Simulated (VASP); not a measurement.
Runs of VASP 6.6.1 on YN. The structure is that of space group Fm-3m (No. 225), or close to it. The cells are those of the table. 

| cell | gap on the mesh (eV) | pressure (GPa) |
| --- | --- | --- |
| a = 3.378 Å, angles 60.0°, 2 atoms | 0.12 | (a) |
| a = 3.471 Å, angles 60.0°, 2 atoms | 0.27 | (c) |
| a = 3.437 Å, angles 60.0°, 2 atoms | 0.22 | (b) |
| a = 3.460 Å, angles 60.0°, 2 atoms | 0.25 | 1.1 |

Alike in all rows: task electric field gradients; level PBE; potentials or basis VASP PAW PBE potentials, release 64 (Y_sv, N); no spin polarisation; k mesh 9 × 9 × 9; cutoff (eV) 520; smearing fermi-dirac 0.03 eV.

Fill in the values left out.

(a) 14.8; (b) 4.5; (c) -0.5.

Caveats: semilocal functionals underestimate gaps, and a narrow one can read as zero; an odd mesh through Γ misses points on the zone boundary, where band edges can lie; the cell stands under pressure (at least some runs).

A k mesh can miss the band edges, and the runs leave out spin-orbit coupling on Y.

Cost: 4 timed runs behind this (inputs of 2 atoms) took 20 to 22 s of wall time each, on one MPI rank of AMD EPYC 7R13 (Zen 3). Launch command: `mpirun -np 1 vasp_std > vasp.out`. The hosts were shared with other jobs, which can slow a run.
